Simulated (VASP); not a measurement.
# Cu (P6/mmm) in VASP: a series of runs, part 2 of 2

VASP 6.6.1.

## Step 3: Relaxation of shape and atoms at fixed volume, PBE

INCAR reads:

```
SYSTEM = Cu
PREC = Accurate
ENCUT = 600
EDIFF = 1E-7
ISMEAR = -1
SIGMA = 0.05
LREAL = .FALSE.
LASPH = .TRUE.
NELM = 120
ALGO = Normal
ISIF = 4
LWAVE = .FALSE.
LCHARG = .FALSE.
GGA = PE
IBRION = 2
NSW = 50
EDIFFG = -0.005
GGA_COMPAT = .FALSE.
NELMIN = 4
```

KPOINTS reads:

```
Automatic mesh
0
G
  17 17 16
  0 0 0
```

POSCAR reads:

```
Cu
1.0
    2.2721490060      0.0000000000      0.0000000000
   -1.1360745030      1.9677387604      0.0000000000
    0.0000000000      0.0000000000      2.2116562313
Cu
1
Direct
    0.0000000000      0.0000000000      0.0000000000
```

Potentials or basis: VASP PAW PBE potentials, release 64 (Cu).

Command:

```
$ cat potpaw_PBE.64/Cu/POTCAR > POTCAR
$ mpirun -np 1 vasp_std > vasp.out
```

OUTCAR:

```text
SYSTEM = Cu
   PREC = Accurate
   ENCUT = 600
   EDIFF = 1E-7
   ISMEAR = -1
   LREAL = .FALSE.
   LASPH = .TRUE.
   NELM = 120
   ISIF = 4
   GGA = PE
   IBRION = 2
   NSW = 50
   EDIFFG = -0.005
   NELMIN = 4

 ion  position               nearest neighbor table
   1  0.000  0.000  0.000-

  LATTYP: Found a hexagonal cell.
 ALAT       =     2.2721490060
 C/A-ratio  =     0.9733764051

  Lattice vectors:

 A1 = (   2.2721490060,   0.0000000000,   0.0000000000)
 A2 = (  -1.1360745030,   1.9677387604,   0.0000000000)
 A3 = (   0.0000000000,   0.0000000000,   2.2116562313)

Analysis of symmetry for initial positions (statically):
=====================================================================
 Subroutine PRICEL returns:
 Original cell was already a primitive cell.

 Routine SETGRP: Setting up the symmetry group for a
 hexagonal supercell.

 Subroutine GETGRP returns: Found 24 space group operations
 (whereof 24 operations were pure point group operations)
 out of a pool of 24 trial point group operations.

The static configuration has the point symmetry D_6h.

Analysis of symmetry for dynamics (positions and initial velocities):
=====================================================================
 Subroutine PRICEL returns:
 Original cell was already a primitive cell.

 Routine SETGRP: Setting up the symmetry group for a
 hexagonal supercell.

 Subroutine GETGRP returns: Found 24 space group operations
 (whereof 24 operations were pure point group operations)
 out of a pool of 24 trial point group operations.

The dynamic configuration has the point symmetry D_6h.

 Subroutine INISYM returns: Found 24 space group operations
 (whereof 24 operations are pure point group operations),
 and found     1 'primitive' translations

----------------------------------------------------------------------------------------

                                     Primitive cell

  volume of cell :       9.8883

  direct lattice vectors                    reciprocal lattice vectors
     2.272149006  0.000000000  0.000000000     0.440111981  0.254098771  0.000000000
    -1.136074503  1.967738760  0.000000000     0.000000000  0.508197541  0.000000000
     0.000000000  0.000000000  2.211656231     0.000000000  0.000000000  0.452149835

  length of vectors
     2.272149006  2.272149006  2.211656231     0.508197541  0.508197541  0.452149835

  position of ions in fractional coordinates (direct lattice)
     0.000000000  0.000000000  0.000000000

  ion indices of the primitive-cell ions
   primitive index   ion index
                 1           1

----------------------------------------------------------------------------------------

 KPOINTS: Automatic mesh

Automatic generation of k-mesh.
 Grid dimensions read from file:
 generate k-points for:   17   17   16

 Generating k-lattice:

  Cartesian coordinates                     Fractional coordinates (reciprocal lattice)
     0.025888940  0.014946987  0.000000000     0.058823529  0.000000000  0.000000000
     0.000000000  0.029893973  0.000000000     0.000000000  0.058823529  0.000000000
[... 45 lines left out ...]
   ions per type =               1
   NGX,Y,Z   is equivalent  to a cutoff of  13.17, 13.17, 13.53 a.u.
   NGXF,Y,Z  is equivalent  to a cutoff of  26.34, 26.34, 27.06 a.u.
 SYSTEM =  Cu
   PREC   = accura    normal or accurate (medium, high low for compatibility)
   ISTART =      0    job   : 0-new  1-cont  2-samecut
   ICHARG =      2    charge: 1-file 2-atom 10-const
   ISPIN  =      1    spin polarized calculation?
   LNONCOLLINEAR =      F non collinear calculations
   LSORBIT =      F    spin-orbit coupling
   LASPH  =      T    aspherical Exc in radial PAW
   ENCUT  =  600.0 eV  44.10 Ry    6.64 a.u.   4.54  4.54  4.42*2*pi/ulx,y,z
   NELM   =    120;   NELMIN=  4; NELMDL= -5     # of ELM steps
   EDIFF  = 0.1E-06   stopping-criterion for ELM
   LREAL  =      F    real-space projection
   EDIFFG = -.5E-02   stopping-criterion for IOM
   NSW    =     50    number of steps for IOM
   IBRION =      2    ionic relax: 0-MD 1-quasi-New 2-CG
   NFREE  =      1    steps in history (QN), initial steepest desc. (CG)
   ISIF   =      4    stress and relaxation
   ISYM   =      2    0-nonsym 1-usesym 2-fastsym
   POTIM  = 0.5000    time-step for ionic-motion
   TEBEG  =    0.0;   TEEND  =   0.0 temperature during run
   PSTRESS=    0.0 pullay stress
   NELECT =      11.0000    total number of electrons
   NUPDOWN=      -1.0000    fix difference up-down
   EMIN   =  10.00;   EMAX   =-10.00  energy-range for DOS
   EFERMI =   0.00;   METHOD = LEGACY
   ISMEAR =    -1;   SIGMA  =   0.05  broadening in eV -4-tet -1-fermi 0-gaus
   EFERMI_NEDOS =   21; number of points for ismear=-14 and -15
   IALGO  =     38    algorithm
   IMIX   =      4    mixing-type and parameters
     AMIX     =   0.40;   BMIX     =  1.00
     AMIX_MAG =   1.60;   BMIX_MAG =  1.00
  volume/ion in A,a.u.               =       9.89        66.73
  Fermi-wavevector in a.u.,A,eV,Ry     =   1.696283  3.205511 39.149100  2.877378
  Thomas-Fermi vector in A             =   2.777174
   LORBIT       =      0    0 simple, 1 ext, 2 COOP (PROOUT), +10 PAW based schemes
   GGA     = PE    functional components
   LHFCALC =     F    Hartree Fock is set to
   AEXX    =    0.0000 exact exchange contribution
   IVDW    =     0    specifies the selected vdW correction
   LEPSILON=     F    determine dielectric tensor
   LRPA    =     F    only Hartree local field effects (RPA)
 conjugate gradient relaxation of ions
 non-spin polarized calculation
  energy-cutoff  :      600.00
  volume of cell :        9.89
 maximum number of plane-waves:       351
   NGX =  9   NGY =  9   NGZ =  9

--------------------------------------- Ionic step        1  -------------------------------------------

 number of electron      11.0000018 magnetization

 Free energy of the ion-electron system (eV)
  ---------------------------------------------------
  ext. energy  EPLUGINS =         0.00000000
  ---------------------------------------------------
  free energy    TOTEN  =        -2.98060376 eV

  energy without entropy =       -2.97924998  energy(sigma->0) =       -2.97992687

------------------------ aborting loop because EDIFF is reached ----------------------------------------

  FORCE on cell =-STRESS in cart. coord.  units (eV):
  Direction    XX          YY          ZZ          XY          YZ          ZX
  --------------------------------------------------------------------------------------
  -------------------------------------------------------------------------------------
  Total        4.2041148      4.2041148      3.6077951      0.0000000      0.0000000     -0.0000000
  in kB      681.1821832    681.1821832    584.5619893      0.0000000      0.0000000     -0.0000000
  external PRESSURE =     648.9754519 kB  Pullay stress =       0.0000000 kB
[... 57 lines left out ...]
--------------------------------------- Ionic step        3  -------------------------------------------

 number of electron      11.0000014 magnetization

 Free energy of the ion-electron system (eV)
  ---------------------------------------------------
  ext. energy  EPLUGINS =         0.00000000
  ---------------------------------------------------
  free energy    TOTEN  =        -2.98298790 eV

  energy without entropy =       -2.98159144  energy(sigma->0) =       -2.98228967

 E-fermi :  10.0129     XC(G=0): -13.7371

 val. band max:        9.9992156246   @ k =   0.1765   0.0588   0.4375
 cond. band min:      10.0190931945   @ k =   0.2941   0.1765   0.1250
 fundamental gap:      0.0198775699
 Fermi energy:        10.0129336011

 k-point     1 :       0.0000    0.0000    0.0000
  band No.  band energies     occupation
      1      -0.7130      2.00000
      2       4.5045      2.00000
      3       6.3205      2.00000
      4       6.3205      2.00000
      5       8.3472      2.00000
      6       8.3472      2.00000
      7      29.9785      0.00000
      8      34.5229      0.00000
      9      35.3193      0.00000
[... 265 lines left out ...]
 k-point    24 :       0.1765    0.1765    0.0000
  band No.  band energies     occupation
      1       2.7028      2.00000
      2       5.1732      2.00000
      3       5.3357      2.00000
      4       7.5484      2.00000
      5       8.0811      2.00000
      6       8.0992      2.00000
      7      23.5121      0.00000
      8      24.2636      0.00000
      9      34.8303      0.00000

 [... further k-points ...]

------------------------ aborting loop because EDIFF is reached ----------------------------------------

  FORCE on cell =-STRESS in cart. coord.  units (eV):
  Direction    XX          YY          ZZ          XY          YZ          ZX
  --------------------------------------------------------------------------------------
  -------------------------------------------------------------------------------------
  Total        3.9887536      3.9887536      3.9873351      0.0000000     -0.0000000      0.0000000
  in kB      646.2877470    646.2877470    646.0579117      0.0000000     -0.0000000      0.0000000
  external PRESSURE =     646.2111353 kB  Pullay stress =       0.0000000 kB
[... 16 lines left out ...]
  FREE ENERGIE OF THE ION-ELECTRON SYSTEM (eV)
  ---------------------------------------------------
  free  energy   TOTEN  =        -2.9829879010 eV

  energy  without entropy=       -2.9815914359  energy(sigma->0) =       -2.98228967

 reached required accuracy - stopping structural energy minimisation
```

OSZICAR:

```text
N       E                     dE             d eps       ncg     rms          rms(c)
DAV:   1     0.381628416124E+02    0.38163E+02   -0.63207E+03  5538   0.243E+03
DAV:   2    -0.337259073632E+01   -0.41535E+02   -0.39613E+02  5375   0.211E+02
DAV:   3    -0.382322456406E+01   -0.45063E+00   -0.45008E+00  6325   0.316E+01
[... 21 lines left out ...]
DAV:   2    -0.298933437978E+01    0.14629E-01   -0.81272E-03  5783   0.181E+00    0.491E-01
DAV:   3    -0.298298066755E+01    0.63537E-02   -0.10457E-02  6176   0.205E+00    0.432E-02
DAV:   4    -0.298298837029E+01   -0.77027E-05   -0.21603E-04  6005   0.262E-01    0.269E-02
DAV:   5    -0.298298813757E+01    0.23271E-06   -0.79843E-06  6029   0.603E-02    0.694E-03
DAV:   6    -0.298298789041E+01    0.24716E-06   -0.62067E-07  7274   0.166E-02    0.748E-04
DAV:   7    -0.298298790103E+01   -0.10624E-07   -0.50995E-09  2994   0.133E-03
   3 F= -.29829879E+01 E0= -.29822897E+01  d E =-.238414E-02
```

Run time: 42 s. Hardware: 1 thread of Intel Xeon 8481C, shared host; peak memory 0.15 GiB.

Results:

```yaml
Free_energy: -2.9830 eV
Energy_gained_by_relaxing: 2.4 meV/atom
Ionic_steps: 3
Pressure_after_relaxing: 64.6 GPa
Band_gap_on_the_k_mesh: zero (an odd number of electrons rules out a gap without spin polarisation)
```

The path:
```csv
step,energy change (eV),largest force (eV/Å),pressure (GPa),volume (Å³)
1,0.0000,0.0000,64.90,9.89
2,0.0025,0.0000,64.52,9.89
3,-0.0024,0.0000,64.62,9.89
```

Final structure:
```
Cu
1.0
     2.28122    0.00000    0.00000
    -1.14061    1.97559    0.00000
     0.00000    0.00000    2.19411
Cu
1
Cartesian
  0.0000 0.0000 2.1941
```

Levels at points of the mesh, in eV from the Fermi level:
```csv
k point,band 4,band 5,band 6,band 7,band 8,band 9
"(0.00, 0.00, 0.00)",-3.69,-1.67,-1.67,19.97,24.51,25.31
"(0.00, 0.00, 0.50)",-2.98,-2.73,-2.73,2.84,29.77,32.89
```

The gap in the log of VASP goes by the Fermi energy; the results here count the filled bands.